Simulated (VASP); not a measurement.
Set up this calculation in VASP 6.6.1, as the native input.

```yaml
Task: single point
Functional: PBE
Potentials_or_basis: VASP PAW PBE potentials, release 64 (Zr_sv, Ti_sv, B)
Cutoff: 500 eV
k_mesh: 5 × 5 × 3
Occupations: gaussian, width 0.2 eV
Spin: no spin polarisation
Dipole_correction: no
Further_INCAR_settings: ALGO = Normal; EDIFF = 1e-06; NBANDS = 32
```

The structure of ZrTi2B3 lies in POSCAR:

```
ZrTi2B3
1.0
    4.7938770786      0.0000000034      0.0000000000
   -2.3969385422      4.1516193310      0.0000000000
    0.0000000000      0.0000000000      3.8803763211
Zr Ti B
1 2 3
Direct
    0.0000000000      0.0000000000      0.0000000000
    0.6666666667      0.3333333333      0.5000000000
    0.3333333333      0.6666666667      0.0000000000
    0.2057933093      0.7942066907      0.5000000000
    0.2057933093      0.4115866185      0.5000000000
    0.5884133815      0.7942066907      0.5000000000
```

The cell was generated, and may not be a known phase.

These files were run (other wordings do the same):

INCAR

```
SYSTEM = ZrTi2B3
PREC     = Accurate       ! precision mode
ENCUT    = 500            ! plane-wave cutoff, eV
EDIFF    = 1E-6           ! SCF threshold, eV
ISMEAR   = 0              ! smearing method
SIGMA    = 0.2            ! smearing width, eV
LREAL    = .False.        ! projectors in reciprocal space
LASPH    = .True.         ! aspherical terms in the spheres
NELM     = 120            ! most SCF steps
ALGO     = Normal         ! electronic algorithm
ISIF     = 2              ! what is computed and relaxed
LWAVE    = .False.        ! write WAVECAR
LCHARG   = .False.        ! write CHGCAR
GGA      = PE             ! functional
NBANDS   = 32             ! bands
GGA_COMPAT= .False.
```

KPOINTS

```
Automatic mesh
0
Gamma
  5 5 3
  0 0 0
```

Potentials or basis: VASP PAW PBE potentials, release 64 (Zr_sv, Ti_sv, B).

Command:

```console
$ cat potpaw_PBE.64/Zr_sv/POTCAR potpaw_PBE.64/Ti_sv/POTCAR potpaw_PBE.64/B/POTCAR > POTCAR
$ mpirun -np 1 vasp_std > vasp.out
```

Results of the run:

```yaml
Pressure: 0.0 GPa
Largest_force: 0.021 eV/Å
Band_gap_on_the_k_mesh: zero (an odd number of electrons rules out a gap without spin polarisation)
```

Caveat: the k points lie up to 0.54 Å⁻¹ apart, too coarse for converged energies and pressures of a metal; an odd number of electrons without spin polarisation forces a metal; a magnetic or distorted state may lie lower.

Run time: 23 s on 1 thread of Intel(R) Xeon(R) Processor (Emerald Rapids) (shared host), peak memory 0.18 GiB.
